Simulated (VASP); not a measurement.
Si2Ni: single point with PBE

Si2Ni:

```
Si Ni
1.0
     0.00000    2.72341    2.76426
     2.72341    0.00000    2.76426
     2.72341    2.72341    0.00000
Si Ni
2 1
Direct
  0.25000 0.25000 0.25000
  0.75000 0.75000 0.75000
  0.00000 0.00000 0.00000
```

| Item | Value |
| --- | --- |
| Program | VASP 6.6.1 |
| Task | single point |
| Functional | PBE |
| Potentials or basis | VASP PAW PBE potentials, release 64 (Si, Ni) |
| Cutoff | 600 eV |
| k mesh | 16 × 16 × 16 |
| Occupations | gaussian, width 0.15 eV |
| Spin | no spin polarisation |
| Dipole correction | no |
| Further INCAR settings | ALGO = Normal; EDIFF = 1e-06; NBANDS = 16 |

```yaml
Pressure: -2.3 GPa
Band_gap_on_the_k_mesh: zero (bands 9 and 10 overlap by 2.12 eV)
```

Stress tensor (GPa, compression positive):
```
-2.05  0.00  0.00
 0.00 -2.05  0.00
 0.00  0.00 -2.73
```

Levels at points of the mesh, in eV from the Fermi level:
```tsv
k point	band 6	band 7	band 8	band 9	band 10	band 11	band 12	band 13
(0.00, 0.00, 0.00)	-3.25	-0.55	1.63	1.63	1.81	2.27	2.44	2.44
(0.50, 0.00, 0.00)	-3.10	-3.09	-1.37	-1.26	1.77	1.79	1.84	2.45
(0.50, 0.50, 0.00)	-3.37	-3.37	-3.23	-2.89	-0.37	1.59	7.77	8.10
(0.50, 0.00, 0.50)	-3.39	-3.34	-3.19	-2.89	-0.46	1.51	7.79	7.81
```

Run time: 5 min on 1 thread of Oxide Virtual Turin-like Processor, with other jobs on the host, peak memory 0.36 GiB.

Spin polarisation is off, so any magnetic state and its effect on volume and gap are missing.
